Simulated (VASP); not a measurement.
# AgCl (I-4m2) in VASP: single point with HSE06

Aim: the single point of AgCl with HSE06.

Program: VASP 6.6.1. These are calculated values, not measurements. Logs are shortened: lines on timing, memory, paths and dates and some standing lists are left out, and cuts for length are marked.

**1. The cell of the first run**

Symmetry: I-4m2, No. 119, tetragonal system. Conventional cell: a = 4.413 Å, b = 4.413 Å, c = 5.986 Å, α = 90.00°, β = 90.00°, γ = 90.00°. Within 3.5 Å of Ag (site symmetry -4m2) lie 4 Cl at 2.67 Å. Within 3.5 Å of Cl (site symmetry -4m2) lie 4 Ag at 2.67 Å.

**2. Single point, HSE06 (biaxial xy strain +4.2%)**

File POSCAR:

```
AgCl
1.0
    0.0000000000      3.1204591353      2.9932461729
    3.1204591353      0.0000000000      2.9932461729
    3.1204591353      3.1204591353      0.0000000000
Ag Cl
1 1
Direct
    0.0000000000      0.0000000000      0.0000000000
    0.2500000000      0.2500000000      0.2500000000
```

File INCAR.step1:

```
SYSTEM = AgCl
ALGO = Normal
EDIFF = 1E-5
ENCUT = 400
GGA = PE
GGA_COMPAT = .FALSE.
ISIF = 2
ISMEAR = 0
LASPH = .TRUE.
LCHARG = .FALSE.
LREAL = .FALSE.
LWAVE = .TRUE.
NBANDS = 16
NELM = 120
PREC = Accurate
SIGMA = 0.01
```

File INCAR.step2:

```
SYSTEM = AgCl
ALGO = Normal
EDIFF = 1E-6
ENCUT = 400
GGA = PE
GGA_COMPAT = .FALSE.
HFSCREEN = 0.2079
ISIF = 2
ISMEAR = 0
ISTART = 1
LASPH = .TRUE.
LCHARG = .FALSE.
LHFCALC = .TRUE.
LREAL = .FALSE.
LWAVE = .FALSE.
NBANDS = 16
NELM = 120
PREC = Accurate
PRECFOCK = Normal
SIGMA = 0.01
```

File KPOINTS:

```
k-points
0
G
  6 6 6
  0 0 0
```

Potentials or basis: VASP PAW PBE potentials, release 64 (Ag, Cl).

Launch:

```console
$ cat potpaw_PBE.64/Ag/POTCAR potpaw_PBE.64/Cl/POTCAR > POTCAR
$ cp INCAR.step1 INCAR
$ mpirun -np 1 vasp_std > vasp.out
$ cp INCAR.step2 INCAR
$ mpirun -np 1 vasp_std > vasp.out
```

OUTCAR:

```text
SYSTEM = AgCl
   EDIFF = 1E-6
   ENCUT = 400
   GGA = PE
   HFSCREEN = 0.2079
   ISIF = 2
   ISMEAR = 0
   ISTART = 1
   LASPH = .TRUE.
   LHFCALC = .TRUE.
   LREAL = .FALSE.
   NELM = 120
   PREC = Accurate
   PRECFOCK = Normal

 ion  position               nearest neighbor table
   1  0.000  0.000  0.000-   2 2.67   2 2.67   2 2.67   2 2.67
   2  0.250  0.250  0.250-   1 2.67   1 2.67   1 2.67   1 2.67

  LATTYP: Found a body centered tetragonal cell.
 ALAT       =     4.4129956300
 C/A-ratio  =     1.3565597720

  Lattice vectors:

 A1 = (   0.0000000000,  -3.1204591353,  -2.9932461729)
 A2 = (   0.0000000000,   3.1204591353,  -2.9932461729)
 A3 = (   3.1204591353,   0.0000000000,   2.9932461729)

Analysis of symmetry for initial positions (statically):
=====================================================================
 Subroutine PRICEL returns:
 Original cell was already a primitive cell.

 Routine SETGRP: Setting up the symmetry group for a
 body centered tetragonal supercell.

 Subroutine GETGRP returns: Found  8 space group operations
 (whereof  8 operations were pure point group operations)
 out of a pool of 16 trial point group operations.

The static configuration has the point symmetry D_2d.

Analysis of symmetry for dynamics (positions and initial velocities):
=====================================================================
 Subroutine PRICEL returns:
 Original cell was already a primitive cell.

 Routine SETGRP: Setting up the symmetry group for a
 body centered tetragonal supercell.

 Subroutine GETGRP returns: Found  8 space group operations
 (whereof  8 operations were pure point group operations)
 out of a pool of 16 trial point group operations.

The dynamic configuration has the point symmetry D_2d.

 Subroutine INISYM returns: Found  8 space group operations
 (whereof  8 operations are pure point group operations),
 and found     1 'primitive' translations

----------------------------------------------------------------------------------------

                                     Primitive cell

  volume of cell :      58.2921

  direct lattice vectors                    reciprocal lattice vectors
     0.000000000  3.120459135  2.993246173    -0.160232831  0.160232831  0.167042726
     3.120459135  0.000000000  2.993246173     0.160232831 -0.160232831  0.167042726
     3.120459135  3.120459135  0.000000000     0.160232831  0.160232831 -0.167042726

  length of vectors
     4.323978245  4.323978245  4.412995630     0.281518014  0.281518014  0.281518014

  position of ions in fractional coordinates (direct lattice)
     0.000000000  0.000000000  0.000000000
     0.250000000  0.250000000  0.250000000

  ion indices of the primitive-cell ions
   primitive index   ion index
                 1           1
                 2           2

----------------------------------------------------------------------------------------

 KPOINTS: k-points

Automatic generation of k-mesh.
 Grid dimensions read from file:
 generate k-points for:    6    6    6

 Generating k-lattice:

  Cartesian coordinates                     Fractional coordinates (reciprocal lattice)
    -0.026705472  0.026705472  0.027840454     0.166666667  0.000000000  0.000000000
     0.026705472 -0.026705472  0.027840454     0.000000000  0.166666667  0.000000000
     0.026705472  0.026705472 -0.027840454     0.000000000  0.000000000  0.166666667

  Length of vectors
     0.046919669  0.046919669  0.046919669

  Shift w.r.t. Gamma in fractional coordinates (k-lattice)
     0.000000000  0.000000000  0.000000000

 Subroutine IBZKPT returns following result:
 ===========================================

 Found     30 irreducible k-points:

 Following reciprocal coordinates:
            Coordinates               Weight
  0.000000  0.000000  0.000000      1.000000
  0.166667  0.000000  0.000000      8.000000
  0.333333  0.000000  0.000000      8.000000
  0.500000  0.000000  0.000000      4.000000
  0.166667  0.166667  0.000000      2.000000
  0.333333  0.166667  0.000000      8.000000
[... 16 lines left out ...]
  0.333333  0.000000  0.333333      4.000000
  0.500000  0.000000  0.333333     16.000000
 [... further k-points ...]
   k-points           NKPTS =     30   k-points in BZ     NKDIM =    216   number of bands    NBANDS=     16
   number of dos      NEDOS =    301   number of ions     NIONS =      2
   total plane-waves  NPLWV =  23520
   dimension x,y,z NGX =    28 NGY =   28 NGZ =   30
   dimension x,y,z NGXF=    56 NGYF=   56 NGZF=   60
   ions per type =               1   1
   NGX,Y,Z   is equivalent  to a cutoff of  10.77, 10.77, 11.30 a.u.
   NGXF,Y,Z  is equivalent  to a cutoff of  21.53, 21.53, 22.60 a.u.
 SYSTEM =  AgCl
   PREC   = accura    normal or accurate (medium, high low for compatibility)
   ISTART =      1    job   : 0-new  1-cont  2-samecut
   ICHARG =      0    charge: 1-file 2-atom 10-const
   ISPIN  =      1    spin polarized calculation?
   LNONCOLLINEAR =      F non collinear calculations
   LSORBIT =      F    spin-orbit coupling
   LASPH  =      T    aspherical Exc in radial PAW
   ENCUT  =  400.0 eV  29.40 Ry    5.42 a.u.   7.05  7.05  7.20*2*pi/ulx,y,z
   NELM   =    120;   NELMIN=  2; NELMDL=  0     # of ELM steps
   EDIFF  = 0.1E-05   stopping-criterion for ELM
   LREAL  =      F    real-space projection
   EDIFFG = 0.1E-04   stopping-criterion for IOM
   NSW    =      0    number of steps for IOM
   IBRION =     -1    ionic relax: 0-MD 1-quasi-New 2-CG
   NFREE  =      0    steps in history (QN), initial steepest desc. (CG)
   ISIF   =      2    stress and relaxation
   ISYM   =      3    0-nonsym 1-usesym 2-fastsym
   POTIM  = 0.5000    time-step for ionic-motion
   TEBEG  =    0.0;   TEEND  =   0.0 temperature during run
   PSTRESS=    0.0 pullay stress
   NELECT =      18.0000    total number of electrons
   NUPDOWN=      -1.0000    fix difference up-down
   EMIN   =  10.00;   EMAX   =-10.00  energy-range for DOS
   EFERMI =   0.00;   METHOD = LEGACY
   ISMEAR =     0;   SIGMA  =   0.01  broadening in eV -4-tet -1-fermi 0-gaus
   EFERMI_NEDOS =   21; number of points for ismear=-14 and -15
   IALGO  =     38    algorithm
   IMIX   =      1    mixing-type and parameters
     AMIX     =   0.40;   BMIX     =  1.00
     AMIX_MAG =   1.60;   BMIX_MAG =  1.00
  volume/ion in A,a.u.               =      29.15       196.69
  Fermi-wavevector in a.u.,A,eV,Ry     =   1.106528  2.091035 16.659039  1.224405
  Thomas-Fermi vector in A             =   2.243030
   LORBIT       =      0    0 simple, 1 ext, 2 COOP (PROOUT), +10 PAW based schemes
   GGA     = PE    functional components
   LHFCALC =     T    Hartree Fock is set to
   PRECFOCK=normal    Normal, Fast or Accurate (Low or Medium for compatibility)
   ENCUT4O =  -1.0   cutoff for four orbital integrals eV
   NKREDX  =     1    reduce k-point grid by
   NKREDY  =     1    reduce k-point grid by
   NKREDZ  =     1    reduce k-point grid by
   AEXX    =    0.2500 exact exchange contribution
   HFSCREEN=    0.2079 screening length (either q_TF or 0.3 A-1)
   HFSCREENC=   0.2079 screening length for correlation (either q_TF or 0.3 A-1)
   ENCUTFOCK=  -1.0 apply spherical cutoff to Coloumb kernel
   IVDW    =     0    specifies the selected vdW correction
   LEPSILON=     F    determine dielectric tensor
   LRPA    =     F    only Hartree local field effects (RPA)
 non-spin polarized calculation
 Gauss-broadening in eV      SIGMA  =   0.01
  energy-cutoff  :      400.00
  volume of cell :       58.29
 maximum number of plane-waves:      1070
  NGX = 24; NGY = 24; NGZ = 24

 number of electron      17.9999998 magnetization

 Free energy of the ion-electron system (eV)
  ---------------------------------------------------
  ext. energy  EPLUGINS =         0.00000000
  ---------------------------------------------------
  free energy    TOTEN  =        -6.66679229 eV

  energy without entropy =       -6.66679229  energy(sigma->0) =       -6.66679229

 E-fermi :   0.0516     XC(G=0):  -6.7712

 val. band max:       -0.0512686073   @ k =   0.0000   0.0000   0.0000
 cond. band min:       2.7312851196   @ k =   0.0000   0.0000   0.0000
 fundamental gap:      2.7825537269
 Fermi energy:         0.0515971257

 k-point     1 :       0.0000    0.0000    0.0000
  band No.  band energies     occupation
      1     -15.5479      2.00000
      2      -3.9849      2.00000
      3      -3.9849      2.00000
      4      -3.9556      2.00000
      5      -2.3714      2.00000
      6      -2.3404      2.00000
[... 8 lines left out ...]
     15      14.0248      0.00000
     16      14.3498      0.00000

 k-point     2 :       0.1667    0.0000    0.0000
  band No.  band energies     occupation
      1     -15.5100      2.00000
      2      -3.9761      2.00000
      3      -3.9372      2.00000
      4      -3.9012      2.00000
      5      -2.3712      2.00000
      6      -2.3481      2.00000
[... 8 lines left out ...]
     15      13.4395      0.00000
     16      14.2187      0.00000

 k-point     3 :       0.3333    0.0000    0.0000
  band No.  band energies     occupation
      1     -15.4334      2.00000
      2      -3.8628      2.00000
      3      -3.8477      2.00000
      4      -3.7833      2.00000
      5      -2.3380      2.00000
      6      -2.3368      2.00000
[... 8 lines left out ...]
     15      13.6369      0.00000
     16      13.7658      0.00000

 k-point     4 :       0.5000    0.0000    0.0000
  band No.  band energies     occupation
      1     -15.3946      2.00000
      2      -3.8072      2.00000
      3      -3.7446      2.00000
      4      -3.6788      2.00000
      5      -2.3119      2.00000
      6      -2.2980      2.00000
[... 8 lines left out ...]
     15      14.8471      0.00000
     16      15.0643      0.00000

 k-point     5 :       0.1667    0.1667    0.0000
  band No.  band energies     occupation
      1     -15.4952      2.00000
      2      -4.0144      2.00000
      3      -3.8882      2.00000
      4      -3.8882      2.00000
      5      -2.3832      2.00000
      6      -2.3386      2.00000
[... 8 lines left out ...]
     15      14.0601      0.00000
     16      15.8199      0.00000

 k-point     6 :       0.3333    0.1667    0.0000
  band No.  band energies     occupation
      1     -15.4307      2.00000
      2      -3.9761      2.00000
      3      -3.7817      2.00000
      4      -3.7690      2.00000
      5      -2.3878      2.00000
      6      -2.3045      2.00000
[... 8 lines left out ...]
     15      14.2674      0.00000
     16      15.2085      0.00000
[... 267 lines left out ...]
 k-point    21 :      -0.1667    0.3333    0.1667
  band No.  band energies     occupation
      1     -15.3846      2.00000
      2      -3.9231      2.00000
      3      -3.6681      2.00000
      4      -3.5431      2.00000
      5      -2.3771      2.00000
      6      -2.3167      2.00000
[... 8 lines left out ...]
     15      14.6667      0.00000
     16      15.2220      0.00000

 k-point    22 :      -0.3333    0.5000    0.1667
  band No.  band energies     occupation
      1     -15.3407      2.00000
      2      -3.8962      2.00000
      3      -3.5163      2.00000
      4      -3.4478      2.00000
      5      -2.3357      2.00000
      6      -2.1387      2.00000
[... 8 lines left out ...]
     15      14.9853      0.00000
     16      15.0737      0.00000

 k-point    23 :       0.3333    0.0000    0.3333
  band No.  band energies     occupation
      1     -15.3997      2.00000
      2      -4.0828      2.00000
      3      -3.6367      2.00000
      4      -3.5289      2.00000
      5      -2.4396      2.00000
      6      -2.2687      2.00000
[... 8 lines left out ...]
     15      14.4880      0.00000
     16      16.7771      0.00000

 k-point    24 :       0.5000    0.0000    0.3333
  band No.  band energies     occupation
      1     -15.3614      2.00000
      2      -4.0028      2.00000
      3      -3.5227      2.00000
      4      -3.3938      2.00000
      5      -2.3375      2.00000
      6      -2.2700      2.00000
[... 8 lines left out ...]
     15      14.9698      0.00000
     16      15.6198      0.00000

 [... further k-points ...]

------------------------ aborting loop because EDIFF is reached ----------------------------------------

  FORCE on cell =-STRESS in cart. coord.  units (eV):
  Direction    XX          YY          ZZ          XY          YZ          ZX
  --------------------------------------------------------------------------------------
  -------------------------------------------------------------------------------------
  Total       -0.6287464     -0.6287464     -0.5420313      0.0000000      0.0000000     -0.0000000
  in kB      -17.2813114    -17.2813114    -14.8979167      0.0000000      0.0000000     -0.0000000
  external PRESSURE =     -16.4868465 kB  Pullay stress =       0.0000000 kB

 VOLUME and BASIS-vectors are now :
 -----------------------------------------------------------------------------
  energy-cutoff  :      400.00
  volume of cell :       58.29
      direct lattice vectors                 reciprocal lattice vectors
     0.000000000  3.120459135  2.993246173    -0.160232831  0.160232831  0.167042726
     3.120459135  0.000000000  2.993246173     0.160232831 -0.160232831  0.167042726
     3.120459135  3.120459135  0.000000000     0.160232831  0.160232831 -0.167042726

 POSITION                                       TOTAL-FORCE (eV/Angst)
 -----------------------------------------------------------------------------------
      0.00000      0.00000      0.00000         0.000000      0.000000      0.000000
      1.56023      1.56023      1.49662        -0.000000     -0.000000     -0.000000
 -----------------------------------------------------------------------------------
    total drift:                               -0.000007     -0.000004     -0.000002

  FREE ENERGIE OF THE ION-ELECTRON SYSTEM (eV)
  ---------------------------------------------------
  free  energy   TOTEN  =        -6.6667922912 eV

  energy  without entropy=       -6.6667922912  energy(sigma->0) =       -6.66679229
```

Run time: 50 min. Hardware: 1 thread of Intel Xeon Platinum 8488C (Sapphire Rapids), shared host; peak memory 0.29 GiB.

What came out:

```yaml
Free_energy: -6.6668 eV
Pressure: -1.6 GPa
Band_gap_on_the_k_mesh: 2.78 eV
```

Caveat: the cell differs from its parent crystal (biaxial xy strain +4.2%); the structure was generated, so it needn't be the stable form of AgCl; the PAW data sets were made with another functional, which shifts forces and pressure a little.
